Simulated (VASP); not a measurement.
## CsCaH3: single point with LDA

Crystal: CsCaH3.

```xyz
5
Lattice="5.1874 0.0000 0.0000 0.0000 5.1874 0.0000 0.0000 0.0000 3.6675" Properties=species:S:1:pos:R:3 pbc="T T T"
Cs    0.0000    0.0000    0.0000
Ca    2.5937    2.5937    1.8337
H     2.5937    0.0000    1.8337
H     0.0000    2.5937    1.8337
H     2.5937    2.5937    0.0000
```

This cell differs from its parent crystal: ratio of the length along z to the lengths across it x 0.707, volume and fractional coordinates fixed.

* Program: VASP 6.6.1
* Task: single point
* Functional: LDA
* Potentials or basis: VASP PAW LDA potentials, release 64 (Cs_sv, Ca_sv, H)
* Cutoff: 520 eV
* k mesh: 6 × 6 × 6
* Occupations: gaussian, width 0.05 eV
* Spin: no spin polarisation
* Dipole correction: no
* Further INCAR settings: ALGO = Normal; EDIFF = 1e-06; NBANDS = 19

The pressure is 1.4 GPa. The band gap on the k mesh is 2.44 eV.

Stress tensor (GPa, compression positive):
```
-4.98  0.00  0.00
 0.00 -4.98  0.00
 0.00  0.00 14.19
```

Levels at points of the mesh, in eV from the valence-band top:
```tsv
k point	band 8	band 9	band 10	band 11	band 12	band 13	band 14	band 15
(0.00, 0.00, 0.00)	-6.67	-3.38	-1.28	-1.14	4.07	4.52	5.52	5.52
(0.50, 0.00, 0.00)	-6.66	-2.68	-1.36	-0.56	3.93	4.07	4.49	4.78
(0.50, 0.50, 0.00)	-6.65	-2.80	-0.30	-0.30	2.76	2.99	5.10	5.26
(0.00, 0.00, 0.50)	-7.27	-0.78	-0.50	-0.23	3.94	3.94	3.99	3.99
(0.50, 0.00, 0.50)	-7.25	-1.27	-0.09	0.00	2.44	3.36	3.37	4.79
(0.50, 0.50, 0.50)	-7.39	-0.76	-0.76	-0.28	3.49	3.49	4.29	4.80
```

Run time: 44 s on 1 thread of Intel Xeon 8481C, with other jobs on the host, peak memory 0.22 GiB.

Caveat: the stress differs along the axes, from -5 to 14 GPa; spin-orbit coupling is left out, which moves the levels of the heavy elements. A k mesh can miss the band edges.
